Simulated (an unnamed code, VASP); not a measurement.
Two plane-wave programs on B3N2

File INCAR:

```
PREC = Accurate ; ENCUT = 600
EDIFF = 1E-6 ; ISMEAR = 0
SIGMA = 0.1 ; LREAL = F
LASPH = T ; NELM = 100
ALGO = Normal ; ISIF = 3
LWAVE = F ; LCHARG = F
GGA = PE ; IBRION = 2
NSW = 90 ; EDIFFG = -0.04
```

Contents of KPOINTS:

```
regular mesh
0
Gamma
  6 6 6
```

The input POSCAR:

```
B3N2
1.0
    3.6911684000      0.0000000000      0.0000000000
   -1.8455842000      3.1966456000      0.0000000000
    0.0000000000      0.0000000000      3.5378579800
B N
3 2
Direct
    0.5000000000      0.0000000000      0.0000000000
    0.0000000000      0.5000000000      0.0000000000
    0.5000000000      0.5000000000      0.0000000000
    0.0000000000      0.0000000000      0.3239800200
    0.0000000000      0.0000000000      0.6760199800
```

Input for the unnamed code:

```yaml
crystal:
  lattice:
    - [3.6911684, 0.0, 0.0]
    - [-1.8455842, 3.1966456, 0.0]
    - [0.0, 0.0, 3.53785798]
  atoms:
    - { symbol: B, position: [0.5, 0.0, 0.0] }
    - { symbol: B, position: [0.0, 0.5, 0.0] }
    - { symbol: B, position: [0.5, 0.5, 0.0] }
    - { symbol: "N", position: [0.0, 0.0, 0.32398002] }
    - { symbol: "N", position: [0.0, 0.0, 0.67601998] }
basis:
  ecutwfc: 420
kpoints:
  mp_grid: { grid: [6, 6, 6] }
hamiltonian:
  xc: pbe
scf:
  occupations: { method: gaussian, width: 0.1 }
  lower_state_search: "off"
output:
  forces: true
  stress: true
  eigenvalues: true
relax:
  adjacent_minimum: "off"
  f_tol: 0.04
  max_steps: 70
  cell: { stress_tol: 0.4 }
```

Alike in both runs: task relaxation of cell and atoms; functional PBE; k mesh 6 × 6 × 6; occupations gaussian, width 0.1 eV; no spin polarisation.

```csv
,VASP,unnamed code
version,VASP 6.6.1,unnamed code
potentials or method,"VASP PAW PBE potentials, release 64 (B, N), cutoff 600 eV","scalar-relativistic, plane waves, PAW"
valence electrons in the cell,19,19
```

|  | VASP | unnamed code | unnamed code less VASP |
| --- | --- | --- | --- |
| gap on the k mesh at the Fermi level, each at its own relaxed structure (eV) | none | none | - |
| relaxed volume (Å³/atom) | 10.62 | 16.25 | +5.637 |
| relaxed cell length with the largest relative difference (Å) | 5.531 | 8.446 | +2.9151 |

A gap of «none» marks a metal or a gap that the smearing closes. One of these differences is far larger than is usual between the two programs; its cause wasn't traced.

Noted on VASP's run: the standard files for N, O and F lose accuracy on very short bonds; the volume moved by over 15 %.

Cost of the runs:

|  | unnamed code | VASP |
| --- | --- | --- |
| wall time | 191 s | not given |
| run on | 1 thread | 1 core |
| processor | Intel Xeon at 2.5 GHz (Skylake/Cascade Lake) | Intel Xeon Platinum 8488C (Sapphire Rapids) |
| launch command | `dft run input.yaml --threads 1 --pin off --max-ram 2560MiB --backend cpu --events-out ev --progress --plain --runs-dir out` | `mpirun -np 1 vasp_std > vasp.out` |

Each run was timed once on a host shared with other jobs, which can slow it. The unnamed code's time covers its whole relaxation, of 43 steps. The unnamed code was a development build. These times show the scale of the cost.
